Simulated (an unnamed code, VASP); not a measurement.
## Sc in VASP and in the unnamed code

```xyz
1
Lattice="-1.9172 1.9172 1.7176 1.9172 -1.9172 1.7176 1.9172 1.9172 -1.7176" Properties=species:S:1:pos:R:3 pbc="T T T"
Sc    0.0000    0.0000    0.0000
```

Alike in both runs: functional HSE06; k mesh 6 × 6 × 6; occupations fermi-dirac, width 0.05 eV; no spin polarisation.

|  | VASP | unnamed code |
| --- | --- | --- |
| version | VASP 6.6.1 | unnamed code |
| potentials or method | VASP PAW PBE potentials, release 64 (Sc_sv) | unnamed-code PAW |
| plane-wave cutoff (eV) | 520 | 420 |
| valence electrons in the cell | 11 | 11 |
| task | single point | projected density of states |

The unnamed code gave:

- gap on the k mesh at the Fermi level (eV): none
- pressure (GPa): 0.4
- traceless stress, the component that is largest in VASP (GPa): 2.53

Problem. Which values does VASP return?

Solution. gap on the k mesh at the Fermi level (eV): none; pressure (GPa): 0.5; traceless stress, the component that is largest in VASP (GPa): 2.52.

A gap of «none» marks a metal or a gap that the smearing closes.

The k mesh is coarse, so the values compare programs but aren't converged.

How long it took:

|  | VASP | unnamed code |
| --- | --- | --- |
| wall time | not given | 8.2 s |
| run on | 1 core | 2 threads |
| processor | Intel Xeon 6975P-C (Granite Rapids) | Arm Neoverse V2 |
| launch command | `mpirun -np 1 vasp_std > vasp.out` | `dft run input.yaml --threads 2 --pin off --max-ram 5632MiB --backend cpu --events-out ev --progress --plain --runs-dir out` |

Each run was timed once on a host shared with other jobs, which can slow it. A time includes anything else that the run computed. The unnamed code was a development build. These times show the scale of the cost.
